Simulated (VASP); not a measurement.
# IrRh4 (I4/m) in VASP: further runs

Runs on IrRh4. Level: PBE. Tasks: relaxation of cell and atoms, single point.

All numbers are computed with VASP 6.6.1; they aren't measurements. Logs are shortened: lines on timing, memory, paths and dates and some standing lists are left out, and cuts for length are marked.

### 1 The cell of the first run

It takes space group I4/m (No. 87, tetragonal). The conventional cell has a = 6.005 Å, b = 6.005 Å, c = 3.798 Å, α = 90.00°, β = 90.00°, γ = 90.00°. Within 3.5 Å of Ir (site symmetry 4/m) lie 12 Rh at 2.69 Å. Within 3.5 Å of Rh (site symmetry m) lie 9 Rh at 2.69 Å and 3 Ir at 2.69 Å.

### 2 Relaxation of cell and atoms, PBE

INCAR

```
SYSTEM = IrRh4
ALGO = Fast ; EDIFF = 1E-7
EDIFFG = -0.04 ; ENCUT = 600
GGA = PE ; IBRION = 2
ISIF = 3 ; ISMEAR = 0
LASPH = .True. ; LCHARG = .False.
LREAL = .False. ; LWAVE = .False.
NELM = 60 ; NSW = 90
PREC = Accurate ; SIGMA = 0.1
```

KPOINTS

```
k-points
0
Gamma
  6 6 6
  0 0 0
```

POSCAR

```
IrRh4
1.0
   -3.0024367300      3.0024367300      1.8989077200
    3.0024367300     -3.0024367300      1.8989077200
    3.0024367300      3.0024367300     -1.8989077200
Ir Rh
1 4
Direct
    0.0000000000      0.0000000000      0.0000000000
    0.8000000000      0.6000000000      0.4000000000
    0.2000000000      0.4000000000      0.6000000000
    0.4000000000      0.8000000000      0.2000000000
    0.6000000000      0.2000000000      0.8000000000
```

Potentials or basis: VASP PAW PBE potentials, release 64 (Ir, Rh_pv).

Run with:

```sh
> cat potpaw_PBE.64/Ir/POTCAR potpaw_PBE.64/Rh_pv/POTCAR > POTCAR
> mpirun -np 1 vasp_std > vasp.out
```

OUTCAR:

```text
SYSTEM = IrRh4
   EDIFF = 1E-7
   EDIFFG = -0.04
   ENCUT = 600
   GGA = PE
   IBRION = 2
   ISIF = 3
   ISMEAR = 0
   LASPH = .True.
   LREAL = .False.
   NELM = 60
   NSW = 90
   PREC = Accurate

 ion  position               nearest neighbor table
   1  0.000  0.000  0.000-   3 2.69   2 2.69   5 2.69   4 2.69   3 2.69   4 2.69   2 2.69   2 2.69
                             5 2.69   3 2.69   4 2.69   5 2.69
   2  0.800  0.600  0.400-   4 2.69   1 2.69   5 2.69   3 2.69   3 2.69   3 2.69   1 2.69   5 2.69
                             1 2.69   4 2.69   5 2.69   4 2.69
   3  0.200  0.400  0.600-   5 2.69   1 2.69   4 2.69   2 2.69   2 2.69   2 2.69   1 2.69   1 2.69
                             4 2.69   5 2.69   4 2.69   5 2.69
   4  0.400  0.800  0.200-   2 2.69   5 2.69   3 2.69   1 2.69   3 2.69   1 2.69   2 2.69   5 2.69
                             1 2.69   3 2.69   2 2.69   5 2.69
   5  0.600  0.200  0.800-   3 2.69   4 2.69   2 2.69   1 2.69   1 2.69   2 2.69   4 2.69   3 2.69
                             1 2.69   2 2.69   3 2.69   4 2.69

  LATTYP: Found a body centered tetragonal cell.
 ALAT       =     6.0048734600
 C/A-ratio  =     0.6324555322

  Lattice vectors:

 A1 = (  -3.0024367300,   3.0024367300,   1.8989077200)
 A2 = (   3.0024367300,  -3.0024367300,   1.8989077200)
 A3 = (   3.0024367300,   3.0024367300,  -1.8989077200)

Analysis of symmetry for initial positions (statically):
=====================================================================
 Subroutine PRICEL returns:
 Original cell was already a primitive cell.

 Routine SETGRP: Setting up the symmetry group for a
 body centered tetragonal supercell.

 Subroutine GETGRP returns: Found  8 space group operations
 (whereof  8 operations were pure point group operations)
 out of a pool of 16 trial point group operations.

The static configuration has the point symmetry C_4h.

Analysis of symmetry for dynamics (positions and initial velocities):
=====================================================================
 Subroutine PRICEL returns:
 Original cell was already a primitive cell.

 Routine SETGRP: Setting up the symmetry group for a
 body centered tetragonal supercell.

 Subroutine GETGRP returns: Found  8 space group operations
 (whereof  8 operations were pure point group operations)
 out of a pool of 16 trial point group operations.

The dynamic configuration has the point symmetry C_4h.

 Subroutine INISYM returns: Found  8 space group operations
 (whereof  8 operations are pure point group operations),
 and found     1 'primitive' translations

----------------------------------------------------------------------------------------

                                     Primitive cell

  volume of cell :      68.4718

  direct lattice vectors                    reciprocal lattice vectors
    -3.002436730  3.002436730  1.898907720     0.000000000  0.166531403  0.263309267
     3.002436730 -3.002436730  1.898907720     0.166531403  0.000000000  0.263309267
     3.002436730  3.002436730 -1.898907720     0.166531403  0.166531403  0.000000000

  length of vectors
     4.651354982  4.651354982  4.651354982     0.311551726  0.311551726  0.235510968

  position of ions in fractional coordinates (direct lattice)
     0.000000000  0.000000000  0.000000000
     0.800000000  0.600000000  0.400000000
     0.200000000  0.400000000  0.600000000
     0.400000000  0.800000000  0.200000000
     0.600000000  0.200000000  0.800000000

  ion indices of the primitive-cell ions
   primitive index   ion index
                 1           1
                 2           2
                 3           3
                 4           4
                 5           5

----------------------------------------------------------------------------------------

 KPOINTS: k-points

Automatic generation of k-mesh.
 Grid dimensions read from file:
 generate k-points for:    6    6    6

 Generating k-lattice:

  Cartesian coordinates                     Fractional coordinates (reciprocal lattice)
     0.000000000  0.027755234  0.043884878     0.166666667  0.000000000  0.000000000
     0.027755234  0.000000000  0.043884878     0.000000000  0.166666667  0.000000000
     0.027755234  0.027755234  0.000000000     0.000000000  0.000000000  0.166666667

  Length of vectors
     0.051925288  0.051925288  0.039251828

  Shift w.r.t. Gamma in fractional coordinates (k-lattice)
     0.000000000  0.000000000  0.000000000

 Subroutine IBZKPT returns following result:
 ===========================================

 Found     36 irreducible k-points:

 Following reciprocal coordinates:
            Coordinates               Weight
  0.000000  0.000000  0.000000      1.000000
  0.166667  0.000000  0.000000      8.000000
  0.333333  0.000000 -0.000000      8.000000
  0.500000  0.000000 -0.000000      4.000000
  0.166667  0.166667 -0.000000      8.000000
  0.333333  0.166667 -0.000000      8.000000
[... 16 lines left out ...]
 -0.333333  0.333333 -0.166667      4.000000
 -0.166667  0.333333  0.166667      8.000000
 [... further k-points ...]
   k-points           NKPTS =     36   k-points in BZ     NKDIM =     36   number of bands    NBANDS=     41
   number of dos      NEDOS =    301   number of ions     NIONS =      5
   total plane-waves  NPLWV =  64000
   dimension x,y,z NGX =    40 NGY =   40 NGZ =   40
   dimension x,y,z NGXF=    80 NGYF=   80 NGZF=   80
   ions per type =               1   4
   NGX,Y,Z   is equivalent  to a cutoff of  14.30, 14.30, 14.30 a.u.
   NGXF,Y,Z  is equivalent  to a cutoff of  28.59, 28.59, 28.59 a.u.
 SYSTEM =  IrRh4
   PREC   = accura    normal or accurate (medium, high low for compatibility)
   ISTART =      0    job   : 0-new  1-cont  2-samecut
   ICHARG =      2    charge: 1-file 2-atom 10-const
   ISPIN  =      1    spin polarized calculation?
   LNONCOLLINEAR =      F non collinear calculations
   LSORBIT =      F    spin-orbit coupling
   LASPH  =      T    aspherical Exc in radial PAW
   ENCUT  =  600.0 eV  44.10 Ry    6.64 a.u.   9.29  9.29  9.29*2*pi/ulx,y,z
   NELM   =     60;   NELMIN=  2; NELMDL= -5     # of ELM steps
   EDIFF  = 0.1E-06   stopping-criterion for ELM
   LREAL  =      F    real-space projection
   EDIFFG = -.4E-01   stopping-criterion for IOM
   NSW    =     90    number of steps for IOM
   IBRION =      2    ionic relax: 0-MD 1-quasi-New 2-CG
   NFREE  =      1    steps in history (QN), initial steepest desc. (CG)
   ISIF   =      3    stress and relaxation
   ISYM   =      2    0-nonsym 1-usesym 2-fastsym
   POTIM  = 0.5000    time-step for ionic-motion
   TEBEG  =    0.0;   TEEND  =   0.0 temperature during run
   PSTRESS=    0.0 pullay stress
   NELECT =      69.0000    total number of electrons
   NUPDOWN=      -1.0000    fix difference up-down
   EMIN   =  10.00;   EMAX   =-10.00  energy-range for DOS
   EFERMI =   0.00;   METHOD = LEGACY
   ISMEAR =     0;   SIGMA  =   0.10  broadening in eV -4-tet -1-fermi 0-gaus
   EFERMI_NEDOS =   21; number of points for ismear=-14 and -15
   IALGO  =     68    algorithm
   IMIX   =      4    mixing-type and parameters
     AMIX     =   0.40;   BMIX     =  1.00
     AMIX_MAG =   1.60;   BMIX_MAG =  1.00
  volume/ion in A,a.u.               =      13.69        92.41
  Fermi-wavevector in a.u.,A,eV,Ry     =   1.641298  3.101603 36.652161  2.693858
  Thomas-Fermi vector in A             =   2.731792
   LORBIT       =      0    0 simple, 1 ext, 2 COOP (PROOUT), +10 PAW based schemes
   GGA     = PE    functional components
   LHFCALC =     F    Hartree Fock is set to
   AEXX    =    0.0000 exact exchange contribution
   IVDW    =     0    specifies the selected vdW correction
   LEPSILON=     F    determine dielectric tensor
   LRPA    =     F    only Hartree local field effects (RPA)
 conjugate gradient relaxation of ions
 non-spin polarized calculation
 RMM-DIIS sequential band-by-band and
 Gauss-broadening in eV      SIGMA  =   0.10
  energy-cutoff  :      600.00
  volume of cell :       68.47
 maximum number of plane-waves:      2300
 NGX is ok and might be reduce to    40

--------------------------------------- Ionic step        1  -------------------------------------------

 number of electron      68.9999991 magnetization

 Free energy of the ion-electron system (eV)
  ---------------------------------------------------
  ext. energy  EPLUGINS =         0.00000000
  ---------------------------------------------------
  free energy    TOTEN  =       -37.92369910 eV

  energy without entropy =      -37.89355797  energy(sigma->0) =      -37.90862854

------------------------ aborting loop because EDIFF is reached ----------------------------------------

  FORCE on cell =-STRESS in cart. coord.  units (eV):
  Direction    XX          YY          ZZ          XY          YZ          ZX
  --------------------------------------------------------------------------------------
  -------------------------------------------------------------------------------------
  Total        3.9093594      3.9093594      3.8388326      0.0000000      0.0000000      0.0000000
  in kB       91.4754596     91.4754596     89.8251969      0.0000006      0.0000000      0.0000000
  external PRESSURE =      90.9253721 kB  Pullay stress =       0.0000000 kB
[... 24 lines left out ...]
  energy  without entropy=      -37.8935579747  energy(sigma->0) =      -37.90862854

--------------------------------------- Ionic step        2  -------------------------------------------

 number of electron      69.0000006 magnetization

 E-fermi :   9.8292     XC(G=0): -13.3945

 val. band max:        9.8205579493   @ k =  -0.3333  -0.3333   0.1667
 cond. band min:       9.8438722142   @ k =  -0.1667   0.1667   0.1667
 fundamental gap:      0.0233142649
 Fermi energy:         9.8292045867

 k-point     1 :       0.0000    0.0000    0.0000
  band No.  band energies     occupation
      1     -36.8031      2.00000
      2     -36.7910      2.00000
      3     -36.7129      2.00000
      4     -36.7129      2.00000
      5     -36.6966      2.00000
      6     -36.6966      2.00000
[... 1239 lines left out ...]
  energy  without entropy=      -37.9521266221  energy(sigma->0) =      -37.96800347

--------------------------------------- Ionic step        7  -------------------------------------------

 number of electron      68.9999999 magnetization

 Free energy of the ion-electron system (eV)
  ---------------------------------------------------
  ext. energy  EPLUGINS =         0.00000000
  ---------------------------------------------------
  free energy    TOTEN  =       -37.98409914 eV

  energy without entropy =      -37.95233282  energy(sigma->0) =      -37.96821598

 E-fermi :  11.2066     XC(G=0): -13.8974

 val. band max:       11.1899962816   @ k =  -0.3333  -0.3333   0.1667
 cond. band min:      11.2218337654   @ k =   0.5000   0.5000   0.1667
 fundamental gap:      0.0318374838
 Fermi energy:        11.2065755547

 k-point     1 :       0.0000    0.0000    0.0000
  band No.  band energies     occupation
      1     -35.6991      2.00000
      2     -35.6802      2.00000
      3     -35.5751      2.00000
      4     -35.5751      2.00000
      5     -35.5561      2.00000
      6     -35.5561      2.00000
[... 1079 lines left out ...]
  FREE ENERGIE OF THE ION-ELECTRON SYSTEM (eV)
  ---------------------------------------------------
  free  energy   TOTEN  =       -37.9840991409 eV

  energy  without entropy=      -37.9523328205  energy(sigma->0) =      -37.96821598

 reached required accuracy - stopping structural energy minimisation
```

Wall time 43 min (1 thread of Intel Xeon 8259CL, shared host); peak memory 0.29 GiB.

Results:

```
Free energy                           : -37.9841 eV
Relaxed volume                        : 14.11 Å³/atom
Relaxed cell                          : a = 4.699 Å, b = 4.699 Å, c = 4.699 Å, α = 99.58°, β = 99.58°, γ = 131.84°
Space group after relaxing (to 0.1 Å) : I4/m (No. 87)
Energy gained by relaxing             : 12.1 meV/atom
Ionic steps                           : 7
Pressure after relaxing               : 0.2 GPa
Largest force after relaxing          : 0.013 eV/Å
Band gap on the k mesh                : zero (an odd number of electrons rules out a gap without spin polarisation)
```

Forces on the atoms (eV/Å):
```
Ir   0.000  0.000  0.000
Rh   0.010  0.008  0.000
Rh  -0.010 -0.008  0.000
Rh   0.008 -0.010  0.000
Rh  -0.008  0.010  0.000
```

The path:
| step | energy change (eV) | largest force (eV/Å) | pressure (GPa) | volume (Å³) |
| --- | --- | --- | --- | --- |
| 1 | 0.0000 | 0.1235 | 9.09 | 68.47 |
| 2 | 0.2977 | 0.1104 | -17.94 | 76.47 |
| 3 | -0.0588 | 0.1104 | -0.32 | 70.66 |
| 4 | -0.0588 | 0.1107 | -0.07 | 70.60 |
| 5 | -0.0588 | 0.1108 | 0.10 | 70.56 |
| 6 | -0.0602 | 0.0414 | 0.15 | 70.55 |
| 7 | -0.0604 | 0.0130 | 0.17 | 70.55 |

Final structure:
```
Ir Rh
1.0
    -3.03323    3.03323    1.91707
     3.03323   -3.03323    1.91707
     3.03323    3.03323   -1.91707
Ir Rh
1 4
Cartesian
  0.0000 0.0000 0.0000
  0.6138 1.8150 1.9171
  2.4194 1.2182 0.0000
  1.8150 -0.6138 1.9171
  1.2182 3.6471 0.0000
```

Caveat: spin-orbit coupling is left out, which moves the levels of the heavy elements.

### 3 Single point, PBE, collinear spin, ferromagnetic start

This run uses another cell than the first one, of 14.12 Å³/atom.

INCAR

```
SYSTEM = IrRh4
PREC = Accurate
ENCUT = 520
EDIFF = 1E-6
ISMEAR = 0
SIGMA = 0.1
LREAL = .FALSE.
LASPH = .TRUE.
NELM = 150
ALGO = Fast
ISIF = 2
LWAVE = .FALSE.
LCHARG = .FALSE.
ISPIN = 2
MAGMOM = 1 1 1 1 1
LORBIT = 11
LMAXMIX = 4
GGA = PE
NBANDS = 46
```

KPOINTS

```
Automatic mesh
0
G
  6 6 6
  0 0 0
```

POSCAR

```
IrRh4
1.0
   -3.0336385851      3.0336385851      1.9174809860
    3.0336385851     -3.0336385851      1.9174809860
    3.0336385851      3.0336385851     -1.9174809860
Ir Rh
1 4
Direct
    0.0000000000      0.0000000000      0.0000000000
    0.2006816562      0.6013261764      0.8020078325
    0.7993183438      0.3986738236      0.1979921675
    0.6013261764      0.7993183438      0.4006445202
    0.3986738236      0.2006816562      0.5993554798
```

Potentials or basis: VASP PAW PBE potentials, release 64 (Ir, Rh_pv).

Run with:

```sh
> cat potpaw_PBE.64/Ir/POTCAR potpaw_PBE.64/Rh_pv/POTCAR > POTCAR
> mpirun -np 1 vasp_std > vasp.out
```

Wall time 13 min (1 thread of Intel Xeon 8259CL, shared host); peak memory 0.32 GiB.

The run converged. Its results:

```yaml
Free_energy: -37.9860 eV
Pressure: 0.1 GPa
Largest_force: 0.005 eV/Å
Net_moment: 0.00 μB per cell
Valence_electrons_inside_the_program's_atomic_spheres: Ir 8.22; Rh 13.76
```

Forces on the atoms (eV/Å):
```
Ir   0.000  0.000  0.000
Rh   0.000  0.005  0.000
Rh   0.000 -0.005  0.000
Rh  -0.005  0.000  0.000
Rh   0.005  0.000  0.000
```

Levels at points of the mesh, in eV from the Fermi level:
Spin up:
```tsv
k point	band 32	band 33	band 34	band 35	band 36	band 37
(0.00, 0.00, 0.00)	-1.00	-0.87	-0.81	0.24	0.33	0.55
(0.50, 0.00, 0.00)	-0.91	-0.75	-0.11	0.15	0.48	0.62
(0.50, 0.50, 0.00)	-1.06	-0.22	-0.07	0.30	0.57	0.60
(0.50, 0.50, 0.50)	-0.73	-0.72	-0.54	0.61	0.98	0.98
```
Spin down:
```tsv
k point	band 31	band 32	band 33	band 34	band 35	band 36	band 37	band 38
(0.00, 0.00, 0.00)	-1.01	-1.00	-0.87	-0.81	0.24	0.33	0.55	0.55
(0.50, 0.00, 0.00)	-1.58	-0.91	-0.75	-0.11	0.15	0.48	0.62	0.64
(0.50, 0.50, 0.00)	-1.18	-1.06	-0.22	-0.07	0.30	0.57	0.60	1.06
(0.50, 0.50, 0.50)	-0.73	-0.73	-0.72	-0.54	0.61	0.98	0.98	1.06
```

Caveat: spin-orbit coupling is left out, which moves the levels of the heavy elements.

The gap in the log of VASP goes by the Fermi energy; the results here count the filled bands.